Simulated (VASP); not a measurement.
Wanted: the native input for a VASP 6.6.1 run.

| Quantity | Value |
| --- | --- |
| Task | single point |
| Functional | PBE |
| Potentials or basis | VASP PAW PBE potentials, release 64 (B, Ru_pv) |
| Cutoff | 420 eV |
| k mesh | 1 × 1 × 1 |
| Occupations | fermi-dirac, width 0.1 eV |
| Spin | collinear spin, antiferromagnetic start |
| Starting moments | [0.0, 4.0, -4.0] μB |
| Dipole correction | no |
| Further INCAR settings | ALGO = Normal; EDIFF = 1e-06; NBANDS = 26 |

The structure of BRu2 lies in POSCAR:

```
BRu2
1.0
   11.1815720000      0.0000000000      0.0000000000
    0.0000000000     10.7402580000      0.0000000000
    0.0000000000      0.0000000000     11.0793450000
B Ru
1 2
Direct
    0.4503532900      0.5195830700      0.4759821500
    0.5483473000      0.6805727400      0.4026834600
    0.3443298200      0.3628358000      0.5366353500
```

One way to write it, as run:

INCAR

```
PREC     = Accurate       # precision mode
ENCUT    = 420            # plane-wave cutoff, eV
EDIFF    = 1E-6           # SCF threshold, eV
ISMEAR   = -1             # smearing method
SIGMA    = 0.1            # smearing width, eV
LREAL    = False          # projectors in reciprocal space
LASPH    = True           # aspherical terms in the spheres
NELM     = 200            # most SCF steps
ALGO     = Normal         # electronic algorithm
ISIF     = 2              # what is computed and relaxed
LWAVE    = False          # write WAVECAR
LCHARG   = False          # write CHGCAR
ISPIN    = 2              # spin polarisation
MAGMOM   = 0 4 -4         # initial moments
LORBIT   = 11             # projections on sites
LMAXMIX  = 4              # l up to which the mixer works
GGA      = PE             # functional
NBANDS   = 26             # bands
GGA_COMPAT= False
```

KPOINTS

```
regular mesh
0
Gamma
  1 1 1
```

Potentials or basis: VASP PAW PBE potentials, release 64 (B, Ru_pv).

The run is started by

```console
$ cat potpaw_PBE.64/B/POTCAR potpaw_PBE.64/Ru_pv/POTCAR > POTCAR
$ mpirun -np 1 vasp_gam > vasp.out
```

Results of the run:

```json
{
  "Largest force": "3.456 eV/Å",
  "Gap between the frontier levels": "0.79 eV",
  "Net moment": "0.03 μB per cell",
  "Site moments": "B +0.00; Ru +2.12, -2.08 μB",
  "Valence electrons inside the program's atomic spheres": "B 1.50; Ru 12.36, 12.38"
}
```

Caveat: the antiferromagnetic order is the one typed at the start, and another may lie lower.

It took 4.6 min on 1 thread of Intel Xeon 8481C (shared host), peak memory 1.2 GiB.
